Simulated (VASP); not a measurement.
# Pt: single point with B3LYP

The system is Pt.

```
Pt
1.0
     2.76801    0.00000    0.00000
    -1.38401    2.39717    0.00000
     0.00000    0.00000    4.83271
Pt
2
Direct
  0.33333 0.66667 0.25000
  0.66667 0.33333 0.75000
```

This isn't the form of Pt at room conditions, which is fcc.

* Program: VASP 6.6.1
* Task: single point
* Functional: B3LYP
* Potentials or basis: VASP PAW PBE potentials, release 64 (Pt)
* Cutoff: 520 eV
* k mesh: 6 × 6 × 3
* Occupations: fermi-dirac, width 0.05 eV
* Spin: no spin polarisation
* Dipole correction: no
* Grid for exact exchange (PRECFOCK): Normal
* Further INCAR settings: ALGO = Normal; EDIFF = 1e-06; NBANDS = 17
* Share of exact exchange: 0.2

```json
{"Pressure": "1.2 GPa", "Band gap on the k mesh": "zero (bands 10 and 11 overlap by 1.97 eV)"}
```

Stress tensor (GPa, compression positive):
```
1.29 0.00 0.00
0.00 1.29 0.00
0.00 0.00 0.98
```

Levels at points of the mesh, in eV from the Fermi level:
```
           k point  band 7  band 8  band 9  band 10  band 11  band 12  band 13  band 14  band 15  band 16
(0.00, 0.00, 0.00)   -3.60   -2.42   -2.42    -0.67    -0.67    -0.40     5.87    17.08    17.41    19.21
(0.50, 0.00, 0.00)   -2.60   -0.56    0.82     1.00     3.22     4.88     8.72    10.20    11.07    13.69
```

Wall time 7.2 min on 1 thread of Intel(R) Xeon(R) 6975P-C (Granite Rapids) (shared host), peak memory 0.17 GiB.

Caveat: the k points lie up to 0.44 Å⁻¹ apart, too coarse for converged energies and pressures of a metal; the PAW data sets were made with another functional, which shifts forces and pressure a little; spin-orbit coupling is left out, which moves the levels of the heavy elements.
